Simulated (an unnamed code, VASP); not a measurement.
# One calculation of LiTaO3, two programs

```
Li Ta O
1.0
     2.59698    1.49937    4.63124
    -2.59698    1.49937    4.63124
     0.00000   -2.99873    4.63124
Li Ta O
2 2 6
Direct
  0.28713 0.28713 0.28713
  0.78713 0.78713 0.78713
  0.00540 0.00540 0.00540
  0.50540 0.50540 0.50540
  0.73145 0.12363 0.36799
  0.36799 0.73145 0.12363
  0.12363 0.36799 0.73145
  0.62363 0.23145 0.86799
  0.23145 0.86799 0.62363
  0.86799 0.62363 0.23145
```

Alike in both runs: functional PBE; k mesh 6 × 6 × 6; occupations gaussian, width 0.1 eV; no spin polarisation.

The unnamed code relaxed the structure, and its values are those at the end. VASP's run is a single point on that final structure, the one shown.

```csv
,VASP,unnamed code
version,VASP 6.6.1,unnamed code
potentials or method,"VASP PAW PBE potentials, release 64 (Li_sv, Ta_pv, O)","scalar-relativistic, plane waves, PAW"
plane-wave cutoff (eV),750,420
valence electrons in the cell,64,68
```

```csv
,VASP,unnamed code,unnamed code less VASP
gap on the k mesh at the Fermi level (eV),3.77,3.81,+0.035
least direct gap on the mesh (eV),3.79,3.83,+0.035
pressure (GPa),0.4,0.0,-0.44
rms of the force components (eV/Å),0.032,0.011,-0.0208
```

VASP's potentials hold 64 valence electrons a cell and the unnamed code's 68, so a difference there can come from the potentials and not from the codes.

Neither program's run includes spin-orbit coupling.

Cost of the runs:

- unnamed code: 100 s of wall time on 1 thread of an Intel Xeon Platinum 8259CL (Skylake/Cascade Lake), started by `dft run input.yaml --threads 1 --pin off --max-ram 2560MiB --backend cpu --events-out ev --progress --plain --runs-dir out`.

Each time is that of a single run on a shared host, so it is rough. The unnamed code's time covers its whole relaxation, of 7 steps. The unnamed code was a development build.
